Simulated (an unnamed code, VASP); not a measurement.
## K in VASP and in the unnamed code

```
CELL_PARAMETERS angstrom
3.87259 0.00000 0.00000
0.00000 3.87259 0.00000
0.00000 0.00000 4.77064
ATOMIC_POSITIONS crystal
K 0.00000 0.00000 0.00000
```

Alike in both runs: task single point; functional r2SCAN; k mesh 12 × 12 × 12; occupations gaussian, width 0.15 eV; no spin polarisation.

```csv
,VASP,unnamed code
version,VASP 6.6.1,unnamed code
potentials or method,"VASP PAW PBE potentials, release 64 (K_sv)","scalar-relativistic, plane waves, PAW"
plane-wave cutoff (eV),520,500
valence electrons in the cell,9,9
```

```csv
,VASP,unnamed code,unnamed code less VASP
gap on the k mesh at the Fermi level (eV),none,none,-
pressure (GPa),0.5,0.6,+0.02
"traceless stress, the component that is largest in VASP (GPa)",-1.65,-1.65,+0.006
```

VASP's potentials were made for PBE, not for r2SCAN. A gap of «none» marks a metal or a gap that the smearing closes. The functional is the same, so the differences come from potentials, cutoffs and numerics.

Cost of the runs:

- unnamed code: 5.1 s of wall time on 1 thread of an AMD EPYC 9R45 (Zen 5), started by `dft run input.yaml --threads 1 --pin off --max-ram 2048MiB --backend cpu --events-out ev --progress --plain --runs-dir out`.

Each run was timed once on a shared host, so it is rough. A time includes anything else that the run computed. The unnamed code was a development build. These times show the scale of the cost.
